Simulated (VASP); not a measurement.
Here is a VASP 6.6.1 calculation.

Contents of INCAR:

```
SYSTEM = Mn
PREC     = Accurate       ! precision mode
ENCUT    = 520            ! plane-wave cutoff, eV
EDIFF    = 1E-6           ! SCF threshold, eV
ISMEAR   = -1             ! smearing method
SIGMA    = 0.13605693000000002 ! smearing width, eV
LREAL    = .False.        ! projectors in reciprocal space
LASPH    = .True.         ! aspherical terms in the spheres
NELM     = 60             ! most SCF steps
ALGO     = Normal         ! electronic algorithm
ISIF     = 2              ! what is computed and relaxed
LWAVE    = .False.        ! write WAVECAR
LCHARG   = .True.         ! write CHGCAR
GGA      = PS             ! functional
LELF     = .True.         ! ELF
LVHAR    = .True.       
NBANDS   = 12             ! bands
```

Contents of KPOINTS:

```
Automatic mesh
0
Gamma
  16 16 16
  0 0 0
```

POSCAR

```
Mn
1.0
    0.0000000000      1.7309776514      1.7309776514
    1.7309776514      0.0000000000      1.7309776514
    1.7309776514      1.7309776514      0.0000000000
Mn
1
Direct
    0.0000000000      0.0000000000      0.0000000000
```

Potentials or basis: VASP PAW PBE potentials, release 64 (Mn_pv).

Launch:

```bash
$ cat potpaw_PBE.64/Mn_pv/POTCAR > POTCAR
$ mpirun -np 1 vasp_std > vasp.out
```

Estimate the pressure.

0.3 GPa.

Caveat: the PAW data sets were made with another functional, which shifts forces and pressure a little; the run has no spin polarisation. Spin polarisation is off, so any magnetic state and its effect on volume and gap are missing.

The PBEsol single point behind this took 27 s of wall time on one MPI rank of Intel Xeon 8259CL. The host was shared with other jobs.
